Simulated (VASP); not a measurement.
The system is P.

```xyz
6
Lattice="4.8605 0.0000 0.0000 -0.3256 5.0098 0.0000 -2.3333 -1.9812 5.0390" Properties=species:S:1:pos:R:3 pbc="T T T"
P     3.1716   -0.4331    2.2011
P     1.5405    1.3203    4.1881
P     1.9912    4.0262    0.1885
P     1.0795   -0.2235    2.6625
P     0.4418    2.4406    0.5685
P    -0.4532    2.9459    2.7888
```

```yaml
Program: VASP 6.6.1
Task: relaxation of cell and atoms
Functional: PBE
Potentials_or_basis: VASP PAW PBE potentials, release 64 (P)
Cutoff: 600 eV
k_mesh: 4 × 4 × 4
Occupations: gaussian, width 0.1 eV
Spin: no spin polarisation
```

At the start: pressure 1.5 GPa; volume 20.45 Å³/atom.

Task: Where does the relaxation end?

Result: Over 34 steps the energy falls by 125.2 meV/atom and the volume is 24.75 Å³/atom (+21.0 %); space group P1 (No. 1, to 0.1 Å) before and after.

The path:
```csv
step,energy change (eV),largest force (eV/Å),pressure (GPa),volume (Å³)
1,0.0000,0.6295,1.53,122.70
2,-0.0986,0.6925,-0.13,126.17
3,-0.1156,0.9524,-1.02,128.53
4,-0.1927,0.8942,-0.58,129.12
5,-0.3040,1.0781,0.81,130.48
6,-0.3960,0.5741,0.17,132.64
7,-0.4122,0.5423,-0.11,133.95
8,-0.4569,0.4122,0.02,134.86
9,-0.4824,0.6855,0.32,136.15
10,-0.5253,0.5593,0.06,137.37
11,-0.5875,0.5652,-0.58,140.86
12,-0.6318,0.3804,-0.08,140.56
13,-0.6480,0.5943,0.47,140.23
14,-0.6834,0.3343,0.26,141.31
15,-0.6889,0.4645,0.16,141.92
16,-0.7168,0.2604,-0.02,143.40
17,-0.7179,0.3194,-0.06,143.75
18,-0.7292,0.1723,0.09,144.07
19,-0.7299,0.1904,0.14,144.17
20,-0.7368,0.1796,0.03,144.88
21,-0.7375,0.2149,-0.02,145.20
22,-0.7419,0.1128,0.08,145.70
23,-0.7419,0.1186,0.08,145.72
24,-0.7442,0.0895,0.01,146.25
25,-0.7444,0.0983,-0.02,146.43
26,-0.7462,0.0776,-0.04,146.73
27,-0.7466,0.1024,-0.05,146.95
28,-0.7483,0.0612,0.10,147.03
29,-0.7489,0.0610,0.22,147.09
30,-0.7502,0.0559,-0.01,147.91
31,-0.7502,0.0663,-0.05,148.09
32,-0.7508,0.0419,-0.04,148.36
33,-0.7508,0.0465,-0.03,148.48
34,-0.7512,0.0324,0.05,148.52
```

Final structure:
```xyz
6
Lattice="4.7092 -0.0057 0.2406 -0.3111 5.3491 -0.6853 -2.0212 -2.8361 6.1484" Properties=species:S:1:pos:R:3 pbc="T T T"
P     3.1645   -0.5765    2.4169
P     1.8231    0.4493    5.3268
P     1.9258    3.9600   -0.0587
P     1.2400   -0.3715    3.4184
P     0.4533    2.2995    0.5499
P    -0.4656    3.1793    2.3838
```

Caveat: the volume moved by over 15 % at a fixed basis, so the end points are rough.

Time and hardware: a run of the PBE cell relaxation behind this (6 atoms in its input) took 13 min on one MPI rank of Intel Xeon 6975P-C (Granite Rapids). Launch command: `mpirun -np 1 vasp_std > vasp.out`. The host was shared with other jobs.
